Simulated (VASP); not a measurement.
Wanted: the native input for a VASP 6.6.1 run.

* Task: single point
* Functional: r2SCAN
* Potentials or basis: VASP PAW PBE potentials, release 64 (Ga_d, P)
* Cutoff: 520 eV
* k mesh: 6 × 6 × 6
* Occupations: gaussian, width 0.1 eV
* Spin: no spin polarisation
* Dipole correction: no
* Further INCAR settings: ALGO = Normal; EDIFF = 1e-07; NBANDS = 26

GaP:

```xyz
4
Lattice="1.9430 1.1218 6.4308 -1.9430 1.1218 6.4308 0.0000 -2.2436 6.4308" Properties=species:S:1:pos:R:3 pbc="T T T"
Ga    0.0000    0.0000    8.3994
Ga    0.0000    0.0000   10.8930
P     0.0000    0.0000    1.1072
P     0.0000    0.0000   18.1853
```

One way to write it, as run:

POSCAR

```
GaP
1.0
    1.9430151755      1.1218003346      6.4308101003
   -1.9430151755      1.1218003346      6.4308101003
    0.0000000000     -2.2436006692      6.4308101003
Ga P
2 2
Direct
    0.4353720000      0.4353720000      0.4353720000
    0.5646280000      0.5646280000      0.5646280000
    0.0573890000      0.0573890000      0.0573890000
    0.9426110000      0.9426110000      0.9426110000
```

INCAR.step1

```
PREC     = Accurate       # precision mode
ENCUT    = 520            # plane-wave cutoff, eV
ISMEAR   = 0              # smearing method
SIGMA    = 0.1            # smearing width, eV
LREAL    = F              # projectors in reciprocal space
LASPH    = T              # aspherical terms in the spheres
NELM     = 60             # most SCF steps
NBANDS   = 26             # bands
GGA      = PE             # functional
ALGO     = Normal         # electronic algorithm
EDIFF    = 1E-4           # SCF threshold, eV
LWAVE    = T              # write WAVECAR
LCHARG   = F              # write CHGCAR
```

INCAR.step2

```
PREC     = Accurate       # precision mode
ENCUT    = 520            # plane-wave cutoff, eV
EDIFF    = 1E-7           # SCF threshold, eV
ISMEAR   = 0              # smearing method
SIGMA    = 0.1            # smearing width, eV
LREAL    = F              # projectors in reciprocal space
LASPH    = T              # aspherical terms in the spheres
NELM     = 60             # most SCF steps
ALGO     = Normal         # electronic algorithm
ISIF     = 2              # what is computed and relaxed
LWAVE    = F              # write WAVECAR
LCHARG   = F              # write CHGCAR
METAGGA  = R2SCAN         # meta-GGA
LMIXTAU  = T            
NBANDS   = 26             # bands
ISTART   = 1
```

KPOINTS

```
Automatic mesh
0
Gamma
  6 6 6
```

Potentials or basis: VASP PAW PBE potentials, release 64 (Ga_d, P).

The run is started by

```sh
$ cat potpaw_PBE.64/Ga_d/POTCAR potpaw_PBE.64/P/POTCAR > POTCAR
$ cp INCAR.step1 INCAR
$ mpirun -np 1 vasp_std > vasp.out
$ cp INCAR.step2 INCAR
$ mpirun -np 1 vasp_std > vasp.out
```

Results of the run:

```json
{"Pressure": "-2.4 GPa", "Largest force": "0.058 eV/Å", "Band gap on the k mesh": "1.08 eV (least direct gap 1.48 eV)"}
```

Caveat: the PAW data sets were made with another functional, which shifts forces and pressure a little.

Run time: 22 min on 1 thread of AMD EPYC 7R43 64-Core Processor (Zen 3), on a shared host, peak memory 0.4 GiB.
